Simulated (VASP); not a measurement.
# SiH3NF3 (Aem2) in VASP: single point with PBE

Aim: the single point of SiH3NF3 with PBE.

All numbers are computed with VASP 6.6.1; they aren't measurements. Logs are shortened: lines on timing, memory, paths and dates and some standing lists are left out, and cuts for length are marked.

### 1 The cell of the first run

Symmetry: Aem2, No. 39, orthorhombic system. The conventional cell has a = 5.433 Å, b = 5.433 Å, c = 9.843 Å, α = 90.00°, β = 90.00°, γ = 90.00°. N (site symmetry m) has 3 H at 0.94 to 1.02 Å within 1.3 Å. Within 2.7 Å of F (site symmetry m) lie 1 Si at 1.93 Å and 5 H at 1.98 to 2.65 Å and 4 F at 2.68 to 2.69 Å. Within 2.8 Å of F (site symmetry 2) lie 2 Si at 1.92 Å and 2 H at 2.58 Å and 6 F at 2.68 to 2.72 Å and 2 N at 2.68 Å. Within 2.8 Å of F (site symmetry 2) lie 2 Si at 1.93 Å and 2 H at 2.66 Å and 6 F at 2.69 to 2.72 Å and 2 N at 2.72 Å. H (site symmetry 1) has 1 N at 1.02 Å within 1.4 Å. Within 1.3 Å of H (site symmetry m) lie 1 N at 0.94 Å. Within 2.5 Å of Si (site symmetry m) lie 1 N at 1.84 Å and 5 F at 1.92 to 1.93 Å and 3 H at 2.33 to 2.45 Å.

### 2 Single point, PBE

INCAR reads:

```
PREC = Accurate
ENCUT = 600
EDIFF = 1E-6
ISMEAR = 0
SIGMA = 0.2276
LREAL = False
LASPH = True
NELM = 120
ALGO = Normal
ISIF = 2
LWAVE = False
LCHARG = True
GGA = PE
LELF = True
LVHAR = True
NELECT = 65.0
NBANDS = 47
GGA_COMPAT = False
```

KPOINTS reads:

```
regular mesh
0
Gamma
  5 6 6
```

POSCAR reads:

```
SiH3NF3
1.0
   -5.4331290000      0.0000000000      0.0000000000
    0.0000000000     -5.4331290000      0.0000000000
    0.0000000000      2.7165650000      4.9213410000
N F H Si
2 6 6 2
Direct
    0.7690000000      0.3400000000      0.1800000000
    0.2310000000      0.8400000000      0.1800000000
    0.7237000000      0.9580000000      0.4160000000
    0.2763000000      0.4580000000      0.4160000000
    0.5000000000      0.4076000000      0.8152000000
    0.5000000000      0.9076000000      0.8152000000
    0.0000000000      0.3878000000      0.7756000000
    0.0000000000      0.8878000000      0.7756000000
    0.7172930000      0.5455030000      0.2701560000
    0.2827070000      0.7246530000      0.2701560000
    0.2827070000      0.0455030000      0.2701560000
    0.7172930000      0.2246530000      0.2701560000
    0.9350000000      0.3670000000      0.2340000000
    0.0650000000      0.8670000000      0.2340000000
    0.7495000000      0.1532000000      0.8064000000
    0.2505000000      0.6532000000      0.8064000000
```

Potentials or basis: VASP PAW PBE potentials, release 64 (N, F, H, Si).

On the command line:

```bash
> cat potpaw_PBE.64/N/POTCAR potpaw_PBE.64/F/POTCAR potpaw_PBE.64/H/POTCAR potpaw_PBE.64/Si/POTCAR > POTCAR
> mpirun -np 1 vasp_std > vasp.out
```

OUTCAR:

```text
PREC = Accurate
   ENCUT = 600
   EDIFF = 1E-6
   ISMEAR = 0
   LREAL = False
   LASPH = True
   NELM = 120
   ISIF = 2
   GGA = PE
   NELECT = 65.0

 ion  position               nearest neighbor table
   1  0.769  0.340  0.180-  13 0.94   9 1.02  12 1.02  15 1.84
   2  0.231  0.840  0.180-  14 0.94  11 1.02  10 1.02  16 1.84
   3  0.724  0.958  0.416-  15 1.93
   4  0.276  0.458  0.416-  16 1.93
   5  0.500  0.408  0.815-  15 1.92  16 1.92
   6  0.500  0.908  0.815-  16 1.92  15 1.92
   7  0.000  0.388  0.776-  16 1.93  15 1.93
   8  0.000  0.888  0.776-  15 1.93  16 1.93
   9  0.717  0.546  0.270-   1 1.02
  10  0.283  0.725  0.270-   2 1.02
  11  0.283  0.046  0.270-   2 1.02
  12  0.717  0.225  0.270-   1 1.02
  13  0.935  0.367  0.234-   1 0.94
  14  0.065  0.867  0.234-   2 0.94
  15  0.749  0.153  0.806-   1 1.84   5 1.92   6 1.92   3 1.93   8 1.93   7 1.93
  16  0.251  0.653  0.806-   2 1.84   6 1.92   5 1.92   4 1.93   7 1.93   8 1.93

  LATTYP: Found a base centered orthorhombic cell.
 ALAT       =     5.4331290000
 B/A-ratio  =     1.8116046941
 C/A-ratio  =     1.0000000000

  Lattice vectors:

 A1 = (   0.0000000000,  -2.7165650000,  -4.9213410000)
 A2 = (   0.0000000000,  -2.7165640000,   4.9213410000)
 A3 = (  -5.4331290000,   0.0000000000,   0.0000000000)

Analysis of symmetry for initial positions (statically):
=====================================================================
 Subroutine PRICEL returns:
 Original cell was already a primitive cell.

 Routine SETGRP: Setting up the symmetry group for a
 base centered orthorhombic supercell.

 Subroutine GETGRP returns: Found  4 space group operations
 (whereof  2 operations were pure point group operations)
 out of a pool of  8 trial point group operations.

The static configuration has the point symmetry C_2 .
 The point group associated with its full space group is C_2v.

Analysis of symmetry for dynamics (positions and initial velocities):
=====================================================================
 Subroutine PRICEL returns:
 Original cell was already a primitive cell.

 Routine SETGRP: Setting up the symmetry group for a
 base centered orthorhombic supercell.

 Subroutine GETGRP returns: Found  4 space group operations
 (whereof  2 operations were pure point group operations)
 out of a pool of  8 trial point group operations.

The dynamic configuration has the point symmetry C_2 .
 The point group associated with its full space group is C_2v.

 Subroutine INISYM returns: Found  4 space group operations
 (whereof  2 operations are pure point group operations),
 and found     1 'primitive' translations

----------------------------------------------------------------------------------------

                                     Primitive cell

  volume of cell :     145.2725

  direct lattice vectors                    reciprocal lattice vectors
    -5.433129000  0.000000000  0.000000000    -0.184056002  0.000000000  0.000000000
     0.000000000 -5.433129000  0.000000000     0.000000000 -0.184056002  0.101598343
     0.000000000  2.716565000  4.921341000     0.000000000  0.000000000  0.203196649

  length of vectors
     5.433129000  5.433129000  5.621327480     0.184056002  0.210235190  0.203196649

  position of ions in fractional coordinates (direct lattice)
     0.769000000  0.340000000  0.180000000
     0.231000000  0.840000000  0.180000000
     0.723700000  0.958000000  0.416000000
     0.276300000  0.458000000  0.416000000
     0.500000000  0.407600000  0.815200000
     0.500000000  0.907600000  0.815200000
[... 8 lines left out ...]
     0.749500000  0.153200000  0.806400000
     0.250500000  0.653200000  0.806400000

  ion indices of the primitive-cell ions
   primitive index   ion index
                 1           1
                 2           2
                 3           3
                 4           4
                 5           5
                 6           6
[... 8 lines left out ...]
                15          15
                16          16

----------------------------------------------------------------------------------------

 KPOINTS: regular mesh

Automatic generation of k-mesh.
 Grid dimensions read from file:
 generate k-points for:    5    6    6

 Generating k-lattice:

  Cartesian coordinates                     Fractional coordinates (reciprocal lattice)
    -0.036811200  0.000000000  0.000000000     0.200000000  0.000000000  0.000000000
     0.000000000 -0.030676000  0.016933057     0.000000000  0.166666667 -0.000000000
     0.000000000  0.000000000  0.033866108     0.000000000  0.000000000  0.166666667

  Length of vectors
     0.036811200  0.035039198  0.033866108

  Shift w.r.t. Gamma in fractional coordinates (k-lattice)
     0.000000000  0.000000000  0.000000000

 Subroutine IBZKPT returns following result:
 ===========================================

 Found     39 irreducible k-points:

 Following reciprocal coordinates:
            Coordinates               Weight
  0.000000  0.000000  0.000000      1.000000
  0.200000  0.000000  0.000000      2.000000
  0.400000  0.000000  0.000000      2.000000
  0.000000  0.166667  0.000000      4.000000
  0.200000  0.166667  0.000000      8.000000
  0.400000  0.166667  0.000000      8.000000
[... 16 lines left out ...]
  0.200000  0.500000  0.166667      8.000000
  0.400000  0.500000  0.166667      8.000000
 [... further k-points ...]
   k-points           NKPTS =     39   k-points in BZ     NKDIM =     39   number of bands    NBANDS=     47
   number of dos      NEDOS =    301   number of ions     NIONS =     16
   total plane-waves  NPLWV = 110592
   dimension x,y,z NGX =    48 NGY =   48 NGZ =   48
   dimension x,y,z NGXF=    96 NGYF=   96 NGZF=   96
   ions per type =               2   6   6   2
   NGX,Y,Z   is equivalent  to a cutoff of  14.69, 14.69, 14.20 a.u.
   NGXF,Y,Z  is equivalent  to a cutoff of  29.37, 29.37, 28.39 a.u.
 SYSTEM =  unknown system
   PREC   = accura    normal or accurate (medium, high low for compatibility)
   ISTART =      0    job   : 0-new  1-cont  2-samecut
   ICHARG =      2    charge: 1-file 2-atom 10-const
   ISPIN  =      1    spin polarized calculation?
   LNONCOLLINEAR =      F non collinear calculations
   LSORBIT =      F    spin-orbit coupling
   LASPH  =      T    aspherical Exc in radial PAW
   ENCUT  =  600.0 eV  44.10 Ry    6.64 a.u.  10.85 10.85 11.23*2*pi/ulx,y,z
   NELM   =    120;   NELMIN=  2; NELMDL= -5     # of ELM steps
   EDIFF  = 0.1E-05   stopping-criterion for ELM
   LREAL  =      F    real-space projection
   EDIFFG = 0.1E-04   stopping-criterion for IOM
   NSW    =      0    number of steps for IOM
   IBRION =     -1    ionic relax: 0-MD 1-quasi-New 2-CG
   NFREE  =      0    steps in history (QN), initial steepest desc. (CG)
   ISIF   =      2    stress and relaxation
   ISYM   =      2    0-nonsym 1-usesym 2-fastsym
   POTIM  = 0.5000    time-step for ionic-motion
   TEBEG  =    0.0;   TEEND  =   0.0 temperature during run
   PSTRESS=    0.0 pullay stress
   NELECT =      65.0000    total number of electrons
   NUPDOWN=      -1.0000    fix difference up-down
   EMIN   =  10.00;   EMAX   =-10.00  energy-range for DOS
   EFERMI =   0.00;   METHOD = LEGACY
   ISMEAR =     0;   SIGMA  =   0.23  broadening in eV -4-tet -1-fermi 0-gaus
   EFERMI_NEDOS =   21; number of points for ismear=-14 and -15
   IALGO  =     38    algorithm
   IMIX   =      4    mixing-type and parameters
     AMIX     =   0.40;   BMIX     =  1.00
     AMIX_MAG =   1.60;   BMIX_MAG =  1.00
  volume/ion in A,a.u.               =       9.08        61.27
  Fermi-wavevector in a.u.,A,eV,Ry     =   1.252136  2.366194 21.331815  1.567844
  Thomas-Fermi vector in A             =   2.386050
   LORBIT       =      0    0 simple, 1 ext, 2 COOP (PROOUT), +10 PAW based schemes
   GGA     = PE    functional components
   LHFCALC =     F    Hartree Fock is set to
   AEXX    =    0.0000 exact exchange contribution
   IVDW    =     0    specifies the selected vdW correction
   LEPSILON=     F    determine dielectric tensor
   LRPA    =     F    only Hartree local field effects (RPA)
 non-spin polarized calculation
 Gauss-broadening in eV      SIGMA  =   0.23
  energy-cutoff  :      600.00
  volume of cell :      145.27
 maximum number of plane-waves:      4864
 NGX is ok and might be reduce to    48

 number of electron      65.0000003 magnetization

 Free energy of the ion-electron system (eV)
  ---------------------------------------------------
  ext. energy  EPLUGINS =         0.00000000
  ---------------------------------------------------
  free energy    TOTEN  =       -84.01751406 eV

  energy without entropy =      -83.98131733  energy(sigma->0) =      -83.99941570

 E-fermi :   4.0013     XC(G=0):  -8.9946

 val. band max:        3.9217283708   @ k =   0.2000   0.3333   0.0000
 cond. band min:       4.0284475913   @ k =   0.4000   0.1667   0.0000
 fundamental gap:      0.1067192205
 Fermi energy:         4.0013459340

 k-point     1 :       0.0000    0.0000    0.0000
  band No.  band energies     occupation
      1     -22.9566      2.00000
      2     -22.4167      2.00000
      3     -22.4141      2.00000
      4     -22.0614      2.00000
      5     -20.7163      2.00000
      6     -20.6886      2.00000
[... 36 lines left out ...]
     43      11.5384      0.00000
     44      11.9649      0.00000

 k-point     2 :       0.2000    0.0000    0.0000
  band No.  band energies     occupation
      1     -22.9101      2.00000
      2     -22.4733      2.00000
      3     -22.3829      2.00000
      4     -22.0958      2.00000
      5     -20.7109      2.00000
      6     -20.6885      2.00000
[... 1026 lines left out ...]
 k-point    24 :       0.4000    0.5000    0.1667
  band No.  band energies     occupation
      1     -22.5681      2.00000
      2     -22.5628      2.00000
      3     -22.3907      2.00000
      4     -22.3878      2.00000
      5     -20.6928      2.00000
      6     -20.6895      2.00000
[... 36 lines left out ...]
     43      11.4763      0.00000
     44      11.7045      0.00000

 [... further k-points ...]

 [bands above 44 left out]

------------------------ aborting loop because EDIFF is reached ----------------------------------------

  FORCE on cell =-STRESS in cart. coord.  units (eV):
  Direction    XX          YY          ZZ          XY          YZ          ZX
  --------------------------------------------------------------------------------------
  -------------------------------------------------------------------------------------
  Total       -1.6551070    -12.2821205    -10.3092355     -0.0000000     -0.0000010      0.0000000
  in kB      -18.2537952   -135.4566856   -113.6981895     -0.0000000     -0.0000116      0.0000000
  external PRESSURE =     -89.1362234 kB  Pullay stress =       0.0000000 kB

 VOLUME and BASIS-vectors are now :
 -----------------------------------------------------------------------------
  energy-cutoff  :      600.00
  volume of cell :      145.27
      direct lattice vectors                 reciprocal lattice vectors
    -5.433129000  0.000000000  0.000000000    -0.184056002  0.000000000  0.000000000
     0.000000000 -5.433129000  0.000000000     0.000000000 -0.184056002  0.101598343
     0.000000000  2.716565000  4.921341000     0.000000000  0.000000000  0.203196649

 POSITION                                       TOTAL-FORCE (eV/Angst)
 -----------------------------------------------------------------------------------
     -4.17808     -1.35828      0.88584         2.584083     -0.000000     -1.095104
     -1.25505     -4.07485      0.88584        -2.584083     -0.000000     -1.095104
     -3.93196     -4.07485      2.04728        -0.271294      0.000000      1.637744
     -1.50117     -1.35828      2.04728         0.271294      0.000000      1.637744
     -2.71656      0.00000      4.01188         0.000000     -0.000000     -0.025978
     -2.71656     -2.71656      4.01188         0.000000     -0.000000     -0.025978
[... 8 lines left out ...]
     -4.07213      1.35828      3.96857         0.533534     -0.000000     -2.571454
     -1.36100     -1.35828      3.96857        -0.533534     -0.000000     -2.571454
 -----------------------------------------------------------------------------------
    total drift:                               -0.000000      0.000001      0.000084

  FREE ENERGIE OF THE ION-ELECTRON SYSTEM (eV)
  ---------------------------------------------------
  free  energy   TOTEN  =       -84.0175140633 eV

  energy  without entropy=      -83.9813173340  energy(sigma->0) =      -83.99941570
```

Run time: 11 min. Hardware: 1 thread of Intel Xeon 8259CL, shared host; peak memory 0.48 GiB.

What came out:

- Free energy: -84.0175 eV
- Largest force: 5.400 eV/Å

Forces on the atoms (eV/Å):
```
N    2.584  0.000 -1.095
N   -2.584  0.000 -1.095
F   -0.271  0.000  1.638
F    0.271  0.000  1.638
F    0.000  0.000 -0.026
F    0.000  0.000 -0.026
F    0.000  0.000  0.251
F    0.000  0.000  0.251
H    1.211 -0.427  0.438
H   -1.211  0.427  0.438
H   -1.211 -0.427  0.438
H    1.211  0.427  0.438
H   -5.319  0.000  0.929
H    5.319  0.000  0.929
Si   0.534  0.000 -2.571
Si  -0.534  0.000 -2.571
```

Levels at points of the mesh, in eV from the Fermi level:
| k point | band 29 | band 30 | band 31 | band 32 | band 33 | band 34 | band 35 | band 36 | band 37 | band 38 |
| --- | --- | --- | --- | --- | --- | --- | --- | --- | --- | --- |
| (0.00, 0.00, 0.00) | -5.68 | -5.58 | -5.46 | -5.38 | -1.23 | 2.87 | 2.97 | 3.13 | 3.63 | 5.36 |
| (0.00, 0.50, 0.00) | -5.66 | -5.66 | -5.44 | -5.44 | 0.41 | 0.41 | 4.83 | 4.83 | 5.03 | 5.03 |
| (0.00, 0.00, 0.50) | -5.67 | -5.56 | -5.54 | -5.46 | -0.69 | 2.97 | 3.03 | 3.08 | 3.62 | 4.87 |

Caveat: the cell carries a net charge on a neutralising background, which shifts energy and pressure; the cell is charged against a uniform background, so pressure and absolute levels hang on convention; an odd number of electrons without spin polarisation forces a metal; a magnetic or distorted state may lie lower.
